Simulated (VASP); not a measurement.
# Cu12HF in VASP: notebook

Runs on Cu12HF. Level: PBE+D3(BJ). Tasks: single point.

All numbers are computed with VASP 6.6.1; they aren't measurements. Logs are shortened: lines on timing, memory, paths and dates and some standing lists are left out, and cuts for length are marked.

## Step 1: The cell of the first run

The cell holds a slab with vacuum, 14 atoms: a = 5.105 Å, b = 5.105 Å, c = 17.168 Å, α = 90.00°, β = 90.00°, γ = 60.00°.

## Step 2: Single point, PBE+D3(BJ)

INCAR

```
PREC = Accurate ; ENCUT = 610
EDIFF = 1E-6 ; ISMEAR = -1
SIGMA = 0.15 ; LREAL = False
LASPH = True ; NELM = 120
ALGO = Normal ; ISIF = 2
LWAVE = False ; LCHARG = False
GGA = PE ; IVDW = 12
NBANDS = 131 ; GGA_COMPAT = False
NELMDL = -8
```

KPOINTS

```
regular mesh
0
Gamma
  4 4 1
```

POSCAR

```
Cu12HF
1.0
    5.1053110000      0.0000000000      0.0000000000
    2.5526550000      4.4213290000      0.0000000000
    0.0000000000      0.0000000000     17.1684690000
Cu F H
12 1 1
Direct
    0.1666667508      0.1666666290      0.0582463119
    0.6666666529      0.1666666290      0.0582463119
    0.1666665963      0.6666667421      0.0582463119
    0.6666666943      0.6666667421      0.0582463119
   -0.1659687375      0.3331613639      0.1771520221
    0.3330928483      0.3332692500      0.1771746217
   -0.1661882011      0.8331750476      0.1773400995
    0.3334358154      0.8339558083      0.1772248300
    0.0011552670     -0.0005891894      0.2962375970
    0.5010389712      0.0005489300      0.2964501377
    0.0003212132      0.4997612709      0.2964633014
    0.4997938555      0.5002183733      0.2953613394
    0.9016787233      0.1342718445      0.4583628861
    0.7315613743      0.2571012019      0.4269167507
```

Potentials or basis: VASP PAW PBE potentials, release 64 (Cu_sv_GW, F, H).

On the command line:

```
> cat potpaw_PBE.64/Cu_sv_GW/POTCAR potpaw_PBE.64/F/POTCAR potpaw_PBE.64/H/POTCAR > POTCAR
> mpirun -np 1 vasp_std > vasp.out
```

OUTCAR:

```text
PREC = Accurate
   ENCUT = 610
   EDIFF = 1E-6
   ISMEAR = -1
   LREAL = False
   LASPH = True
   NELM = 120
   ISIF = 2
   GGA = PE
   IVDW = 12
   NELMDL = -8
 IVDW          = 12

 ion  position               nearest neighbor table
   1  0.167  0.167  0.058-   5 2.52   8 2.52   6 2.52   2 2.55   3 2.55   4 2.55   3 2.55   2 2.55
                             4 2.55
   2  0.667  0.167  0.058-   6 2.52   5 2.52   7 2.52   4 2.55   1 2.55   3 2.55   1 2.55   4 2.55
                             3 2.55
   3  0.167  0.667  0.058-   6 2.52   7 2.52   8 2.52   4 2.55   2 2.55   1 2.55   1 2.55   4 2.55
                             2 2.55
   4  0.667  0.667  0.058-   5 2.52   8 2.52   7 2.52   2 2.55   3 2.55   1 2.55   3 2.55   1 2.55
                             2 2.55
   5  0.834  0.333  0.177-  12 2.51   1 2.52   4 2.52   2 2.52   9 2.52  11 2.52   6 2.55   8 2.55
                             7 2.55   7 2.55   8 2.56   6 2.56
   6  0.333  0.333  0.177-  12 2.51   1 2.52   3 2.52   2 2.52  10 2.52  11 2.52   5 2.55   8 2.55
                             7 2.55   7 2.55   8 2.56   5 2.56
   7  0.834  0.833  0.177-   9 2.52   3 2.52  10 2.52   2 2.52  11 2.52   4 2.52   6 2.55   5 2.55
                             8 2.55   8 2.55   5 2.55   6 2.55
   8  0.333  0.834  0.177-  12 2.51   9 2.52   1 2.52   4 2.52   3 2.52  10 2.52   6 2.55   5 2.55
                             7 2.55   7 2.55   5 2.56   6 2.56
   9  0.001  0.999  0.296-   8 2.52   7 2.52   5 2.52  12 2.55  10 2.55  11 2.55  11 2.55  10 2.55
                            12 2.56
  10  0.501  0.001  0.296-   7 2.52   6 2.52   8 2.52  12 2.55   9 2.55  11 2.55  11 2.55   9 2.55
                            12 2.56
  11  0.000  0.500  0.296-   7 2.52   6 2.52   5 2.52  12 2.55   9 2.55  10 2.55  10 2.55   9 2.55
                            12 2.55
  12  0.500  0.500  0.295-   8 2.51   6 2.51   5 2.51   9 2.55  10 2.55  11 2.55  11 2.55  10 2.56
                             9 2.56
  13  0.902  0.134  0.458-  14 0.95
  14  0.732  0.257  0.427-  13 0.95

  LATTYP: Found a hexagonal cell.
 ALAT       =     5.1053107325
 C/A-ratio  =     3.3628646520

  Lattice vectors:

 A1 = (  -2.5526550000,  -4.4213290000,   0.0000000000)
 A2 = (   5.1053110000,   0.0000000000,   0.0000000000)
 A3 = (   0.0000000000,   0.0000000000,  17.1684690000)

Analysis of symmetry for initial positions (statically):
=====================================================================
 Subroutine PRICEL returns:
 Original cell was already a primitive cell.

 Routine SETGRP: Setting up the symmetry group for a
 hexagonal supercell.

 Subroutine GETGRP returns: Found  1 space group operations
 (whereof  1 operations were pure point group operations)
 out of a pool of 24 trial point group operations.

The static configuration has the point symmetry C_1 .

Analysis of symmetry for dynamics (positions and initial velocities):
=====================================================================
 Subroutine PRICEL returns:
 Original cell was already a primitive cell.

 Routine SETGRP: Setting up the symmetry group for a
 hexagonal supercell.

 Subroutine GETGRP returns: Found  1 space group operations
 (whereof  1 operations were pure point group operations)
 out of a pool of 24 trial point group operations.

The dynamic configuration has the point symmetry C_1 .

 Subroutine INISYM returns: Found  1 space group operations
 (whereof  1 operations are pure point group operations),
 and found     1 'primitive' translations

----------------------------------------------------------------------------------------

                                     Primitive cell

  volume of cell :     387.5311

  direct lattice vectors                    reciprocal lattice vectors
     5.105311000  0.000000000  0.000000000     0.195874453 -0.113088147  0.000000000
     2.552655000  4.421329000  0.000000000     0.000000000  0.226176337  0.000000000
     0.000000000  0.000000000 17.168469000     0.000000000  0.000000000  0.058246312

  length of vectors
     5.105311000  5.105310732 17.168469000     0.226176326  0.226176337  0.058246312

  position of ions in fractional coordinates (direct lattice)
     0.166666751  0.166666629  0.058246312
     0.666666653  0.166666629  0.058246312
     0.166666596  0.666666742  0.058246312
     0.666666694  0.666666742  0.058246312
[... 41 lines left out ...]
     0.000000000  0.000000000  0.058246312     0.000000000  0.000000000  1.000000000

  Length of vectors
     0.056544081  0.056544084  0.058246312

  Shift w.r.t. Gamma in fractional coordinates (k-lattice)
     0.000000000  0.000000000  0.000000000

 Subroutine IBZKPT returns following result:
 ===========================================

 Found     10 irreducible k-points:

 Following reciprocal coordinates:
            Coordinates               Weight
  0.000000  0.000000  0.000000      1.000000
  0.250000  0.000000  0.000000      2.000000
  0.250000  0.250000  0.000000      2.000000
  0.000000  0.250000  0.000000      2.000000
  0.500000  0.000000  0.000000      1.000000
  0.500000  0.500000  0.000000      1.000000
  0.000000  0.500000  0.000000      1.000000
  0.500000  0.250000  0.000000      2.000000
  0.250000  0.500000  0.000000      2.000000
 -0.250000  0.250000  0.000000      2.000000
   k-points           NKPTS =     10   k-points in BZ     NKDIM =     10   number of bands    NBANDS=    131
   number of dos      NEDOS =    301   number of ions     NIONS =     14
   total plane-waves  NPLWV = 246960
   dimension x,y,z NGX =    42 NGY =   42 NGZ =  140
   dimension x,y,z NGXF=    84 NGYF=   84 NGZF=  280
   ions per type =              12   1   1
   NGX,Y,Z   is equivalent  to a cutoff of  13.68, 13.68, 13.56 a.u.
   NGXF,Y,Z  is equivalent  to a cutoff of  27.35, 27.35, 27.11 a.u.
 SYSTEM =  unknown system
   PREC   = accura    normal or accurate (medium, high low for compatibility)
   ISTART =      0    job   : 0-new  1-cont  2-samecut
   ICHARG =      2    charge: 1-file 2-atom 10-const
   ISPIN  =      1    spin polarized calculation?
   LNONCOLLINEAR =      F non collinear calculations
   LSORBIT =      F    spin-orbit coupling
   LASPH  =      T    aspherical Exc in radial PAW
   ENCUT  =  610.0 eV  44.83 Ry    6.70 a.u.  10.28 10.28 34.57*2*pi/ulx,y,z
   NELM   =    120;   NELMIN=  2; NELMDL= -8     # of ELM steps
   EDIFF  = 0.1E-05   stopping-criterion for ELM
   LREAL  =      F    real-space projection
   EDIFFG = 0.1E-04   stopping-criterion for IOM
   NSW    =      0    number of steps for IOM
   IBRION =     -1    ionic relax: 0-MD 1-quasi-New 2-CG
   NFREE  =      0    steps in history (QN), initial steepest desc. (CG)
   ISIF   =      2    stress and relaxation
   ISYM   =      2    0-nonsym 1-usesym 2-fastsym
   POTIM  = 0.5000    time-step for ionic-motion
   TEBEG  =    0.0;   TEEND  =   0.0 temperature during run
   PSTRESS=    0.0 pullay stress
   NELECT =     236.0000    total number of electrons
   NUPDOWN=      -1.0000    fix difference up-down
   EMIN   =  10.00;   EMAX   =-10.00  energy-range for DOS
   EFERMI =   0.00;   METHOD = LEGACY
   ISMEAR =    -1;   SIGMA  =   0.15  broadening in eV -4-tet -1-fermi 0-gaus
   EFERMI_NEDOS =   21; number of points for ismear=-14 and -15
   IALGO  =     38    algorithm
   IMIX   =      4    mixing-type and parameters
     AMIX     =   0.40;   BMIX     =  1.00
     AMIX_MAG =   1.60;   BMIX_MAG =  1.00
  volume/ion in A,a.u.               =      27.68       186.80
  Fermi-wavevector in a.u.,A,eV,Ry     =   1.387639  2.622258 26.198605  1.925543
  Thomas-Fermi vector in A             =   2.511841
   LORBIT       =      0    0 simple, 1 ext, 2 COOP (PROOUT), +10 PAW based schemes
   GGA     = PE    functional components
   LHFCALC =     F    Hartree Fock is set to
   AEXX    =    0.0000 exact exchange contribution
   IVDW    =    12    specifies the selected vdW correction
   LEPSILON=     F    determine dielectric tensor
   LRPA    =     F    only Hartree local field effects (RPA)
 non-spin polarized calculation
  energy-cutoff  :      610.00
  volume of cell :      387.53
 maximum number of plane-waves:     13287
 NGX is ok and might be reduce to    42

 number of electron     235.9999818 magnetization

 Free energy of the ion-electron system (eV)
  ---------------------------------------------------
  ext. energy  EPLUGINS =         0.00000000
  ---------------------------------------------------
  free energy    TOTEN  =       -49.77243458 eV

  energy without entropy =      -49.36220878  energy(sigma->0) =      -49.56732168

 E-fermi :  -0.3065     XC(G=0):  -6.3196

 val. band max:       -0.3134811503   @ k =   0.5000   0.0000   0.0000
 cond. band min:      -0.2946059230   @ k =   0.0000   0.0000   0.0000
 fundamental gap:      0.0188752273
 Fermi energy:        -0.3064592592

 k-point     1 :       0.0000    0.0000    0.0000
  band No.  band energies     occupation
      1    -112.8865      2.00000
      2    -112.8771      2.00000
      3    -112.8706      2.00000
      4    -112.8659      2.00000
      5    -112.6768      2.00000
      6    -112.6399      2.00000
[... 1319 lines left out ...]
    129       5.3979      0.00000
    130       5.9876      0.00000
 [bands above 130 left out]

------------------------ aborting loop because EDIFF is reached ----------------------------------------

 Edisp (eV)   -4.78431

 E8    (eV) :    -2.1291

  FORCE on cell =-STRESS in cart. coord.  units (eV):
  Direction    XX          YY          ZZ          XY          YZ          ZX
  --------------------------------------------------------------------------------------
  -------------------------------------------------------------------------------------
  Total     -10.54545   -10.48366    -3.86041    -0.11924    -0.11799     0.04571
  in kB     -43.59826   -43.34280   -15.96016    -0.49300    -0.48781     0.18896
  external pressure =      -34.30 kB  Pullay stress =        0.00 kB

 VOLUME and BASIS-vectors are now :
 -----------------------------------------------------------------------------
  energy-cutoff  :      610.00
  volume of cell :      387.53
      direct lattice vectors                 reciprocal lattice vectors
     5.105311000  0.000000000  0.000000000     0.195874453 -0.113088147  0.000000000
     2.552655000  4.421329000  0.000000000     0.000000000  0.226176337  0.000000000
     0.000000000  0.000000000 17.168469000     0.000000000  0.000000000  0.058246312

 POSITION                                       TOTAL-FORCE (eV/Angst)
 -----------------------------------------------------------------------------------
      1.27633      0.73689      1.00000         0.003589      0.002145     -0.023661
      3.82898      0.73689      1.00000        -0.002604      0.005617      0.012776
      2.55265      2.94755      1.00000         0.005251     -0.004622     -0.000839
      5.10531      2.94755      1.00000        -0.001706     -0.001796      0.010692
      5.10844      1.47302      3.04143        -0.001011     -0.004636     -0.000413
      2.55126      1.47349      3.04182         0.000997     -0.002000     -0.003811
      6.38368      3.68374      3.04466         0.003095      0.003357      0.007102
      3.83109      3.68719      3.04268        -0.002657      0.003970     -0.000666
      2.55705      4.41872      5.08595         0.004641      0.000576      0.032355
      2.55936      0.00243      5.08959        -0.007630     -0.002866     -0.010988
      1.27736      2.20961      5.08982         0.000345      0.002462     -0.011950
      3.82849      2.21163      5.07090        -0.002064      0.013925     -0.018217
      4.94610      0.59366      7.86939         0.131767     -0.144638      0.128541
      4.39114      1.13673      7.32951        -0.132014      0.128506     -0.120923
 -----------------------------------------------------------------------------------
    total drift:                                0.002481      0.000681     -0.001523

  FREE ENERGIE OF THE ION-ELECTRON SYSTEM (eV)
  ---------------------------------------------------
  free  energy   TOTEN  =       -54.5567447828 eV

  energy  without entropy=      -54.1465189763  energy(sigma->0) =      -54.35163188
```

Run time: 55 min. Hardware: 1 thread of Intel Xeon Platinum 8259CL at 2.50GHz (Skylake/Cascade Lake), shared host; peak memory 0.84 GiB.

What came out:

| Quantity | Value |
| --- | --- |
| Free energy | -54.5567 eV |
| Largest force | 0.234 eV/Å |
| Band gap on the k mesh | zero (bands 118 and 119 overlap by 0.03 eV) |
| Dispersion energy per atom | -0.342 eV |

Forces on the atoms (eV/Å):
```
Cu   0.004  0.002 -0.024
Cu  -0.003  0.006  0.013
Cu   0.005 -0.005 -0.001
Cu  -0.002 -0.002  0.011
Cu  -0.001 -0.005  0.000
Cu   0.001 -0.002 -0.004
Cu   0.003  0.003  0.007
Cu  -0.003  0.004 -0.001
Cu   0.005  0.001  0.032
Cu  -0.008 -0.003 -0.011
Cu   0.000  0.002 -0.012
Cu  -0.002  0.014 -0.018
F    0.132 -0.145  0.129
H   -0.132  0.129 -0.121
```

Caveat: there is no dipole correction, which matters where the two faces differ. With open d or f shells a metallic result of PBE can be an artefact of self-interaction; +U or a hybrid may open a gap.

## Step 3: Single point, PBE+D3(BJ)

INCAR

```
ALGO = Normal
EDIFF = 1E-6
ENCUT = 610
GGA = PE
GGA_COMPAT = False
ISIF = 2
ISMEAR = -1
IVDW = 12
LASPH = True
LCHARG = False
LREAL = False
LWAVE = False
NBANDS = 131
NELM = 120
NELMDL = -8
PREC = Accurate
SIGMA = 0.15
```

KPOINTS

```
k-points
0
Gamma
  4 4 1
```

POSCAR

```
Cu12HF
1.0
    5.1053110000      0.0000000000      0.0000000000
    2.5526550000      4.4213290000      0.0000000000
    0.0000000000      0.0000000000     17.1684690000
Cu F H
12 1 1
Direct
    0.1666667508      0.1666666290      0.0582463119
    0.6666666529      0.1666666290      0.0582463119
    0.1666665963      0.6666667421      0.0582463119
    0.6666666943      0.6666667421      0.0582463119
   -0.1658188189      0.3331631733      0.1772388091
    0.3332648510      0.3335481255      0.1770167742
   -0.1659271663      0.8333734042      0.1773374784
    0.3333234262      0.8339420116      0.1772241893
    0.0015673591     -0.0002291166      0.2966309343
    0.5006959386      0.0009255136      0.2959961077
    0.0009132552      0.4999745552      0.2963614869
    0.5000758489      0.5004167299      0.2954198187
    0.8884937334      0.0908729027      0.4577936448
    0.7083573499      0.1981295669      0.4286160869
```

Potentials or basis: VASP PAW PBE potentials, release 64 (Cu_sv_GW, F, H).

On the command line:

```
> cat potpaw_PBE.64/Cu_sv_GW/POTCAR potpaw_PBE.64/F/POTCAR potpaw_PBE.64/H/POTCAR > POTCAR
> mpirun -np 1 vasp_std > vasp.out
```

OUTCAR:

```text
EDIFF = 1E-6
   ENCUT = 610
   GGA = PE
   ISIF = 2
   ISMEAR = -1
   IVDW = 12
   LASPH = True
   LREAL = False
   NELM = 120
   NELMDL = -8
   PREC = Accurate
 IVDW          = 12

 ion  position               nearest neighbor table
   1  0.167  0.167  0.058-   6 2.52   5 2.52   8 2.52   2 2.55   3 2.55   4 2.55   3 2.55   2 2.55
                             4 2.55
   2  0.667  0.167  0.058-   6 2.52   7 2.52   5 2.52   4 2.55   1 2.55   3 2.55   1 2.55   4 2.55
                             3 2.55
   3  0.167  0.667  0.058-   6 2.52   7 2.52   8 2.52   4 2.55   2 2.55   1 2.55   1 2.55   4 2.55
                             2 2.55
   4  0.667  0.667  0.058-   8 2.52   5 2.52   7 2.52   2 2.55   3 2.55   1 2.55   3 2.55   1 2.55
                             2 2.55
   5  0.834  0.333  0.177-  12 2.51   1 2.52   4 2.52   2 2.52  11 2.52   9 2.52   8 2.55   6 2.55
                             7 2.55   7 2.55   6 2.56   8 2.56
   6  0.333  0.334  0.177-  12 2.51   3 2.52   2 2.52   1 2.52  10 2.52  11 2.52   5 2.55   7 2.55
[... 1548 lines left out ...]

 Edisp (eV)   -4.78388

 E8    (eV) :    -2.1290

  FORCE on cell =-STRESS in cart. coord.  units (eV):
  Direction    XX          YY          ZZ          XY          YZ          ZX
  --------------------------------------------------------------------------------------
  -------------------------------------------------------------------------------------
  Total     -10.50037   -10.50124    -3.87543    -0.10802    -0.09211     0.02967
  in kB     -43.41188   -43.41547   -16.02225    -0.44659    -0.38081     0.12266
  external pressure =      -34.28 kB  Pullay stress =        0.00 kB

 VOLUME and BASIS-vectors are now :
 -----------------------------------------------------------------------------
  energy-cutoff  :      610.00
  volume of cell :      387.53
      direct lattice vectors                 reciprocal lattice vectors
     5.105311000  0.000000000  0.000000000     0.195874453 -0.113088147  0.000000000
     2.552655000  4.421329000  0.000000000     0.000000000  0.226176337  0.000000000
     0.000000000  0.000000000 17.168469000     0.000000000  0.000000000  0.058246312

 POSITION                                       TOTAL-FORCE (eV/Angst)
 -----------------------------------------------------------------------------------
      1.27633      0.73689      1.00000         0.004223      0.001730     -0.020511
      3.82898      0.73689      1.00000        -0.001598      0.003859      0.012247
      2.55265      2.94755      1.00000         0.003991     -0.003012     -0.008969
      5.10531      2.94755      1.00000         0.000220     -0.000125      0.013614
      5.10921      1.47302      3.04292         0.000661     -0.002182      0.002570
      2.55285      1.47473      3.03911        -0.000562     -0.000542     -0.000057
      6.38552      3.68462      3.04461         0.001526      0.000770      0.006312
      3.83049      3.68713      3.04267        -0.001132      0.003125      0.000312
      2.56007      4.42032      5.09270        -0.002611      0.000902      0.006568
      2.55857      0.00409      5.08180         0.002638      0.001187     -0.002078
      1.28093      2.21055      5.08807         0.000571      0.002613     -0.005288
      3.83043      2.21251      5.07191        -0.000721     -0.000128     -0.001996
      4.76800      0.40178      7.85962         0.164772     -0.127935      0.127033
      4.12214      0.87600      7.35868        -0.171978      0.119739     -0.129757
 -----------------------------------------------------------------------------------
    total drift:                                0.004494      0.001752     -0.000530

  FREE ENERGIE OF THE ION-ELECTRON SYSTEM (eV)
  ---------------------------------------------------
  free  energy   TOTEN  =       -54.5606006147 eV

  energy  without entropy=      -54.1508017423  energy(sigma->0) =      -54.35570118
```

It took 54 min on 1 thread of Intel Xeon Platinum 8488C (Sapphire Rapids), shared host; peak memory 0.86 GiB.

Results:

- Free energy: -54.5606 eV
- Largest force: 0.246 eV/Å
- Band gap on the k mesh: zero (bands 118 and 119 overlap by 0.03 eV)
- Dispersion energy per atom: -0.342 eV

Forces on the atoms (eV/Å):
```
Cu   0.004  0.002 -0.021
Cu  -0.002  0.004  0.012
Cu   0.004 -0.003 -0.009
Cu   0.000  0.000  0.014
Cu   0.001 -0.002  0.003
Cu  -0.001 -0.001  0.000
Cu   0.002  0.001  0.006
Cu  -0.001  0.003  0.000
Cu  -0.003  0.001  0.007
Cu   0.003  0.001 -0.002
Cu   0.001  0.003 -0.005
Cu  -0.001  0.000 -0.002
F    0.165 -0.128  0.127
H   -0.172  0.120 -0.130
```

Caveat: there is no dipole correction, which matters where the two faces differ. With open d or f shells a metallic result of PBE can be an artefact of self-interaction; +U or a hybrid may open a gap.

The gap in the log of VASP goes by the Fermi energy; the results here count the filled bands.